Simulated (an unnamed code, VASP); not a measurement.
## Two plane-wave programs on O

```
O
1.0
     9.00000    0.00000    0.00000
     0.00000    9.50000    0.00000
     0.00000    0.00000   10.00000
O
2
Cartesian
  4.5000 4.7500 4.3950
  4.5000 4.7500 5.6050
```

Alike in both runs: functional PBEsol; k mesh 1 × 1 × 1; occupations fermi-dirac, width 0.05 eV; collinear spin.

The unnamed code relaxed the structure, and its values are those at the end. VASP's run is a single point on that final structure, the one shown.

|  | VASP | unnamed code |
| --- | --- | --- |
| version | VASP 6.6.1 | unnamed code |
| potentials or method | VASP PAW PBE potentials, release 64 (O), cutoff 520 eV | plane waves, PAW |
| valence electrons in the cell | 12 | 12 |

|  | VASP | unnamed code | unnamed code less VASP |
| --- | --- | --- | --- |
| rms of the force components (eV/Å) | 0.796 | 0.001 | -0.7952 |
| net moment per atom (μB) | 1.00 | 1.00 | 0.000 |
| size of the moment on the site where the two differ most (μB) | 0.81 | 0.55 | -0.255 |

VASP's potentials were made for PBE, not for PBEsol. Site moments also hang on the region over which each program counts them. One of these differences is far larger than is usual between the two programs; its cause wasn't traced. The unnamed code's warnings: end state compared, stress scf threshold loose.

Noted on VASP's run: the standard files for N, O and F lose accuracy on very short bonds.
